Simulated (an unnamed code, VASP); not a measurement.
# One calculation of TiO2, two programs

The input INCAR:

```
SYSTEM = TiO2
PREC = Accurate
ENCUT = 520
EDIFF = 1E-6
ISMEAR = 0
SIGMA = 0.05
LREAL = .FALSE.
LASPH = .TRUE.
NELM = 150
ALGO = Normal
ISIF = 2
LWAVE = .FALSE.
LCHARG = .TRUE.
LMAXMIX = 4
LDAU = .TRUE.
LDAUTYPE = 2
LDAUL = 2 -1
LDAUU = 4 0
LDAUJ = 0 0
LDAUPRINT = 1
GGA = PE
LELF = .TRUE.
LVHAR = .TRUE.
NBANDS = 33
```

Contents of KPOINTS:

```
Automatic mesh
0
G
  6 6 6
  0 0 0
```

POSCAR

```
TiO2
1.0
    2.6252399294     -2.6253128814     -0.0195896425
    2.6252399294      2.6253128814     -0.0195896425
   -2.5896256811      0.0000000000      4.7752202290
Ti O
2 4
Direct
    0.1250069486      0.8749930514      0.2500000000
    0.8749930514      0.1250069486      0.7500000000
    0.3424929808      0.0925162561      0.6849956835
    0.6575070192      0.9074837439      0.3150043165
    0.9074837439      0.6575070192      0.8150043165
    0.0925162561      0.3424929808      0.1849956835
```

Input for the unnamed code:

```yaml
crystal:
  lattice:
    - [2.6252399294, -2.6253128814, -0.0195896425]
    - [2.6252399294, 2.6253128814, -0.0195896425]
    - [-2.5896256811, 0.0, 4.775220229]
  atoms:
    - { symbol: Ti, position: [0.1250069486, 0.8749930514, 0.25] }
    - { symbol: Ti, position: [0.8749930514, 0.1250069486, 0.75] }
    - { symbol: O, position: [0.3424929808, 0.0925162561, 0.6849956835] }
    - { symbol: O, position: [0.6575070192, 0.9074837439, 0.3150043165] }
    - { symbol: O, position: [0.9074837439, 0.6575070192, 0.8150043165] }
    - { symbol: O, position: [0.0925162561, 0.3424929808, 0.1849956835] }
basis:
  ecutwfc: 520.0
kpoints:
  mp_grid: { grid: [6, 6, 6] }
hamiltonian:
  xc: pbe
  pseudopotentials: { kind: paw, paw: { folder: soft_1 } }
  hubbard: { sites: [{ species: Ti, l: d, u_eff: 4.0 }] }
scf:
  occupations: { method: gaussian, width: 0.05 }
output:
  forces: true
  stress: true
  eigenvalues: true
```

Alike in both runs: task single point; functional PBE; k mesh 6 × 6 × 6; occupations gaussian, width 0.05 eV; no spin polarisation; Hubbard terms Ti d U = 4.0 eV.

```csv
,VASP,unnamed code
version,VASP 6.6.1,unnamed code
potentials or method,"VASP PAW PBE potentials, release 64 (Ti_sv, O)","scalar-relativistic, plane waves, PAW"
plane-wave cutoff (eV),520,520
valence electrons in the cell,48,48
```

The unnamed code gave:

* gap on the k mesh at the Fermi level (eV): 2.37
* least direct gap on the mesh (eV): 3.01
* pressure (GPa): 15.2
* traceless stress, the component that is largest in VASP (GPa): -14.72
* rms of the force components (eV/Å): 0.558

Which values does VASP return?

gap on the k mesh at the Fermi level (eV): 2.44; least direct gap on the mesh (eV): 3.09; pressure (GPa): 20.5; traceless stress, the component that is largest in VASP (GPa): -16.99; rms of the force components (eV/Å): 0.510.

The programs project onto different local orbitals, so the same U acts differently, and such runs can settle in different states. Atom by atom the forces differ by 0.048 eV/Å (rms over components).

Time and hardware:

- unnamed code: 8.9 s of wall time on 4 threads of an Arm Neoverse N1, started by `dft run input.yaml --threads 4 --pin off --max-ram 8192MiB --backend cpu --events-out ev --progress --plain --runs-dir out`.

Each run was timed once on a shared host, so it is rough. A time includes anything else that the run computed. The unnamed code was a development build.
